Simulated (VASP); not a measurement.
# TiPd in VASP: single point with PBE

Aim: the single point of TiPd with PBE.

All numbers are computed with VASP 6.6.1; they aren't measurements. Logs are shortened: lines on timing, memory, paths and dates and some standing lists are left out, and cuts for length are marked.

## (1) The cell of the first run

The cell holds a slab with vacuum, 12 atoms: a = 2.775 Å, b = 4.876 Å, c = 28.426 Å, α = 90.00°, β = 90.00°, γ = 90.00°.

## (2) Single point, PBE

The input, INCAR:

```
SYSTEM = TiPd
  PREC = Accurate
  ENCUT = 400
  EDIFF = 1E-6
  ISMEAR = 0
  SIGMA = 0.1
  LREAL = .FALSE.
  LASPH = .TRUE.
  NELM = 120
  ALGO = Normal
  ISIF = 2
  LWAVE = .FALSE.
  LCHARG = .TRUE.
  LDIPOL = .TRUE.
  IDIPOL = 3
  DIPOL = 0.5 0.5 0.501
  GGA = PE
  LELF = .TRUE.
  LVHAR = .TRUE.
  LVACPOTAV = .TRUE.
  NBANDS = 78
  GGA_COMPAT = .FALSE.
  NELMDL = -8
```

The input, KPOINTS:

```
regular mesh
0
G
  9 5 1
  0 0 0
```

The input, POSCAR:

```
TiPd
1.0
    2.7750899900      0.0000000000      0.0000000000
    0.0000000000      4.8757813000      0.0000000000
    0.0000000000      0.0000000000     28.4261296547
Ti Pd
6 6
Direct
    0.0000000000      0.7024778600      0.2990206582
    0.0000000000      0.2975221400      0.3794123929
    0.0000000000      0.7024778600      0.4598041275
    0.0000000000      0.3058828794      0.5401464819
    0.0000000000      0.7087968121      0.6237926318
    0.0000000000      0.2692536589      0.7017355104
    0.5000000000      0.1866044800      0.2990206582
    0.5000000000      0.8133955200      0.3794123929
    0.5000000000      0.1866044800      0.4598041275
    0.5000000000      0.8142646693      0.5417126896
    0.5000000000      0.1938846261      0.6213254917
    0.5000000000      0.7703350451      0.7031284662
```

Potentials or basis: VASP PAW PBE potentials, release 64 (Ti_sv, Pd).

Launch:

```console
$ cat potpaw_PBE.64/Ti_sv/POTCAR potpaw_PBE.64/Pd/POTCAR > POTCAR
$ mpirun -np 1 vasp_std > vasp.out
```

OUTCAR:

```text
SYSTEM = TiPd
   PREC = Accurate
   ENCUT = 400
   EDIFF = 1E-6
   ISMEAR = 0
   LREAL = .FALSE.
   LASPH = .TRUE.
   NELM = 120
   ISIF = 2
   GGA = PE
   NELMDL = -8

 ion  position               nearest neighbor table
   1  0.000  0.702  0.299-   8 2.73   8 2.73   7 2.74   7 2.74   7 2.87   7 2.87
   2  0.000  0.298  0.379-   9 2.73   9 2.73   7 2.73   7 2.73   8 2.74   8 2.74   8 2.87   8 2.87

   3  0.000  0.702  0.460-   8 2.73   8 2.73   9 2.74   9 2.74  10 2.76  10 2.76   9 2.87   9 2.87

   4  0.000  0.306  0.540-   9 2.73   9 2.73  11 2.75  11 2.75  10 2.77  10 2.77  10 2.84  10 2.84

   5  0.000  0.709  0.624-  12 2.66  12 2.66  11 2.74  11 2.74  10 2.76  10 2.76  11 2.87  11 2.87

   6  0.000  0.269  0.702-  11 2.70  11 2.70  12 2.80  12 2.80  12 2.81  12 2.81
   7  0.500  0.187  0.299-   2 2.73   2 2.73   1 2.74   1 2.74   1 2.87   1 2.87   8 2.92
   8  0.500  0.813  0.379-   3 2.73   3 2.73   1 2.73   1 2.73   2 2.74   2 2.74   2 2.87   2 2.87
                             9 2.92   7 2.92
   9  0.500  0.187  0.460-   2 2.73   2 2.73   4 2.73   4 2.73   3 2.74   3 2.74   3 2.87   3 2.87
                             8 2.92  10 2.95
  10  0.500  0.814  0.542-   5 2.76   5 2.76   3 2.76   3 2.76   4 2.77   4 2.77   4 2.84   4 2.84
                            11 2.92   9 2.95
  11  0.500  0.194  0.621-   6 2.70   6 2.70   5 2.74   5 2.74   4 2.75   4 2.75   5 2.87   5 2.87
                            10 2.92  12 3.11
  12  0.500  0.770  0.703-   5 2.66   5 2.66   6 2.80   6 2.80   6 2.81   6 2.81  11 3.11

  LATTYP: Found a simple orthorhombic cell.
 ALAT       =     2.7750899900
 B/A-ratio  =     1.7569813295
 C/A-ratio  =    10.2433181472

  Lattice vectors:

 A1 = (   2.7750899900,   0.0000000000,   0.0000000000)
 A2 = (   0.0000000000,   4.8757813000,   0.0000000000)
 A3 = (   0.0000000000,   0.0000000000,  28.4261296547)

Analysis of symmetry for initial positions (statically):
=====================================================================
 Subroutine PRICEL returns:
 Original cell was already a primitive cell.

 Routine SETGRP: Setting up the symmetry group for a
 simple orthorhombic supercell.

 Subroutine GETGRP returns: Found  2 space group operations
 (whereof  2 operations were pure point group operations)
 out of a pool of  8 trial point group operations.

The static configuration has the point symmetry C_1h.

Analysis of symmetry for dynamics (positions and initial velocities):
=====================================================================
 Subroutine PRICEL returns:
 Original cell was already a primitive cell.

 Routine SETGRP: Setting up the symmetry group for a
 simple orthorhombic supercell.

 Subroutine GETGRP returns: Found  2 space group operations
 (whereof  2 operations were pure point group operations)
 out of a pool of  8 trial point group operations.

The dynamic configuration has the point symmetry C_1h.

 Subroutine INISYM returns: Found  2 space group operations
 (whereof  2 operations are pure point group operations),
 and found     1 'primitive' translations

----------------------------------------------------------------------------------------

                                     Primitive cell

  volume of cell :     384.6263

  direct lattice vectors                    reciprocal lattice vectors
     2.775089990  0.000000000  0.000000000     0.360348675  0.000000000  0.000000000
     0.000000000  4.875781300  0.000000000     0.000000000  0.205095335  0.000000000
     0.000000000  0.000000000 28.426129655     0.000000000  0.000000000  0.035178901

  length of vectors
     2.775089990  4.875781300 28.426129655     0.360348675  0.205095335  0.035178901

  position of ions in fractional coordinates (direct lattice)
     0.000000000  0.702477860  0.299020658
     0.000000000  0.297522140  0.379412393
     0.000000000  0.702477860  0.459804128
     0.000000000  0.305882879  0.540146482
     0.000000000  0.708796812  0.623792632
     0.000000000  0.269253659  0.701735510
     0.500000000  0.186604480  0.299020658
     0.500000000  0.813395520  0.379412393
     0.500000000  0.186604480  0.459804128
     0.500000000  0.814264669  0.541712690
     0.500000000  0.193884626  0.621325492
     0.500000000  0.770335045  0.703128466
[... 35 lines left out ...]
     0.000000000  0.000000000  0.000000000

 Subroutine IBZKPT returns following result:
 ===========================================

 Found     15 irreducible k-points:

 Following reciprocal coordinates:
            Coordinates               Weight
  0.000000  0.000000  0.000000      1.000000
  0.111111  0.000000  0.000000      2.000000
  0.222222  0.000000  0.000000      2.000000
  0.333333  0.000000  0.000000      2.000000
  0.444444  0.000000  0.000000      2.000000
  0.000000  0.200000  0.000000      2.000000
  0.111111  0.200000  0.000000      4.000000
  0.222222  0.200000  0.000000      4.000000
  0.333333  0.200000  0.000000      4.000000
  0.444444  0.200000  0.000000      4.000000
  0.000000  0.400000  0.000000      2.000000
  0.111111  0.400000  0.000000      4.000000
  0.222222  0.400000  0.000000      4.000000
  0.333333  0.400000  0.000000      4.000000
  0.444444  0.400000  0.000000      4.000000
   k-points           NKPTS =     15   k-points in BZ     NKDIM =     15   number of bands    NBANDS=     78
   number of dos      NEDOS =    301   number of ions     NIONS =     12
   total plane-waves  NPLWV = 110592
   dimension x,y,z NGX =    18 NGY =   32 NGZ =  192
   dimension x,y,z NGXF=    36 NGYF=   64 NGZF=  384
   ions per type =               6   6
   NGX,Y,Z   is equivalent  to a cutoff of  10.78, 10.91, 11.23 a.u.
   NGXF,Y,Z  is equivalent  to a cutoff of  21.57, 21.82, 22.46 a.u.
 SYSTEM =  TiPd
   PREC   = accura    normal or accurate (medium, high low for compatibility)
   ISTART =      0    job   : 0-new  1-cont  2-samecut
   ICHARG =      2    charge: 1-file 2-atom 10-const
   ISPIN  =      1    spin polarized calculation?
   LNONCOLLINEAR =      F non collinear calculations
   LSORBIT =      F    spin-orbit coupling
   LASPH  =      T    aspherical Exc in radial PAW
   ENCUT  =  400.0 eV  29.40 Ry    5.42 a.u.   4.53  7.95 46.36*2*pi/ulx,y,z
   NELM   =    120;   NELMIN=  2; NELMDL= -8     # of ELM steps
   EDIFF  = 0.1E-05   stopping-criterion for ELM
   LREAL  =      F    real-space projection
   EDIFFG = 0.1E-04   stopping-criterion for IOM
   NSW    =      0    number of steps for IOM
   IBRION =     -1    ionic relax: 0-MD 1-quasi-New 2-CG
   NFREE  =      0    steps in history (QN), initial steepest desc. (CG)
   ISIF   =      2    stress and relaxation
   ISYM   =      2    0-nonsym 1-usesym 2-fastsym
   POTIM  = 0.5000    time-step for ionic-motion
   TEBEG  =    0.0;   TEEND  =   0.0 temperature during run
   PSTRESS=    0.0 pullay stress
   NELECT =     132.0000    total number of electrons
   NUPDOWN=      -1.0000    fix difference up-down
   EMIN   =  10.00;   EMAX   =-10.00  energy-range for DOS
   EFERMI =   0.00;   METHOD = LEGACY
   ISMEAR =     0;   SIGMA  =   0.10  broadening in eV -4-tet -1-fermi 0-gaus
   EFERMI_NEDOS =   21; number of points for ismear=-14 and -15
   IALGO  =     38    algorithm
   IMIX   =      4    mixing-type and parameters
     AMIX     =   0.40;   BMIX     =  1.00
     AMIX_MAG =   1.60;   BMIX_MAG =  1.00
  volume/ion in A,a.u.               =      32.05       216.30
  Fermi-wavevector in a.u.,A,eV,Ry     =   1.146181  2.165968 17.874388  1.313730
  Thomas-Fermi vector in A             =   2.282866
   LORBIT       =      0    0 simple, 1 ext, 2 COOP (PROOUT), +10 PAW based schemes
   GGA     = PE    functional components
   LHFCALC =     F    Hartree Fock is set to
   AEXX    =    0.0000 exact exchange contribution
   IVDW    =     0    specifies the selected vdW correction
   LEPSILON=     F    determine dielectric tensor
   LRPA    =     F    only Hartree local field effects (RPA)
 non-spin polarized calculation
 Gauss-broadening in eV      SIGMA  =   0.10
  energy-cutoff  :      400.00
  volume of cell :      384.63
 maximum number of plane-waves:      7066
 NGX is ok and might be reduce to    18
   NGX =  9   NGY = 15   NGZ = 93

 dipolmoment           0.000000      0.000000      0.000164 electrons x Angstroem

 number of electron     131.9999976 magnetization

 dipolmoment           0.000000      0.000000     -0.001830 electrons x Angstroem

 Free energy of the ion-electron system (eV)
  ---------------------------------------------------
  ext. energy  EPLUGINS =         0.00000000
  ---------------------------------------------------
  free energy    TOTEN  =       -81.86128008 eV

  energy without entropy =      -81.77749885  energy(sigma->0) =      -81.81938946

 E-fermi :   2.7120     XC(G=0):  -6.7259

 val. band max:        2.7096219220   @ k =   0.3333   0.0000   0.0000
 cond. band min:       2.7267819564   @ k =   0.1111   0.2000   0.0000
 fundamental gap:      0.0171600344
 Fermi energy:         2.7119753409

 k-point     1 :       0.0000    0.0000    0.0000
  band No.  band energies     occupation
      1     -54.6314      2.00000
      2     -54.6054      2.00000
      3     -54.5634      2.00000
      4     -54.5300      2.00000
      5     -54.4715      2.00000
      6     -54.4508      2.00000
[... 1204 lines left out ...]
     77       4.3233      0.00000
     78       4.5445      0.00000

------------------------ aborting loop because EDIFF is reached ----------------------------------------

  FORCE on cell =-STRESS in cart. coord.  units (eV):
  Direction    XX          YY          ZZ          XY          YZ          ZX
  --------------------------------------------------------------------------------------
  -------------------------------------------------------------------------------------
  Total       -0.1746746     -4.4348763     -0.8641243      0.0000000     -0.4840532      0.0000000
  in kB       -0.7276146    -18.4736652     -3.5995465      0.0000000     -2.0163440      0.0000000
  external PRESSURE =      -7.6002754 kB  Pullay stress =       0.0000000 kB

 VOLUME and BASIS-vectors are now :
 -----------------------------------------------------------------------------
  energy-cutoff  :      400.00
  volume of cell :      384.63
      direct lattice vectors                 reciprocal lattice vectors
     2.775089990  0.000000000  0.000000000     0.360348675  0.000000000  0.000000000
     0.000000000  4.875781300  0.000000000     0.000000000  0.205095335  0.000000000
     0.000000000  0.000000000 28.426129655     0.000000000  0.000000000  0.035178901

 POSITION                                       TOTAL-FORCE (eV/Angst)
 -----------------------------------------------------------------------------------
      0.00000      3.42513      8.50000         0.000000     -0.186590      0.133282
      0.00000      1.45065     10.78523         0.000000     -0.050673     -0.355334
      0.00000      3.42513     13.07045         0.000000     -0.085742      0.183825
      0.00000      1.49142     15.35427         0.000000      0.007915     -0.003540
      0.00000      3.45594     17.73201         0.000000     -0.029019      0.007210
      0.00000      1.31282     19.94762         0.000000     -0.002747     -0.013147
      1.38754      0.90984      8.50000         0.000000      0.384357      0.105672
      1.38754      3.96594     10.78523         0.000000     -0.145939     -0.109118
      1.38754      0.90984     13.07045         0.000000      0.074061      0.041954
      1.38754      3.97018     15.39880         0.000000      0.022082     -0.005863
      1.38754      0.94534     17.66188         0.000000      0.010981      0.006024
      1.38754      3.75599     19.98722         0.000000      0.001313      0.009036
 -----------------------------------------------------------------------------------
    total drift:                                0.000000      0.000801     -0.000058

  FREE ENERGIE OF THE ION-ELECTRON SYSTEM (eV)
  ---------------------------------------------------
  free  energy   TOTEN  =       -81.8612800792 eV

  energy  without entropy=      -81.7774988471  energy(sigma->0) =      -81.81938946

 vacuum level on the upper side and lower side of the slab         6.883         6.908
```

Run time: 29 min. Hardware: 1 thread of Oxide Virtual Turin-like, shared host; peak memory 0.43 GiB.

Results:

```
Free energy            : -81.8613 eV
Largest force          : 0.399 eV/Å
Band gap on the k mesh : zero (bands 66 and 67 overlap by 1.04 eV)
```

Forces in eV/Å, atoms in the order of the input:
```
Ti   0.000 -0.187  0.133
Ti   0.000 -0.051 -0.355
Ti   0.000 -0.086  0.184
Ti   0.000  0.008 -0.004
Ti   0.000 -0.029  0.007
Ti   0.000 -0.003 -0.013
Pd   0.000  0.384  0.106
Pd   0.000 -0.146 -0.109
Pd   0.000  0.074  0.042
Pd   0.000  0.022 -0.006
Pd   0.000  0.011  0.006
Pd   0.000  0.001  0.009
```

Levels at points of the mesh, in eV from the Fermi level:
```
           k point  band 62  band 63  band 64  band 65  band 66  band 67  band 68  band 69  band 70  band 71
(0.00, 0.00, 0.00)    -0.70    -0.55    -0.46    -0.37    -0.35    -0.26     0.03     0.13     0.23     0.31
```
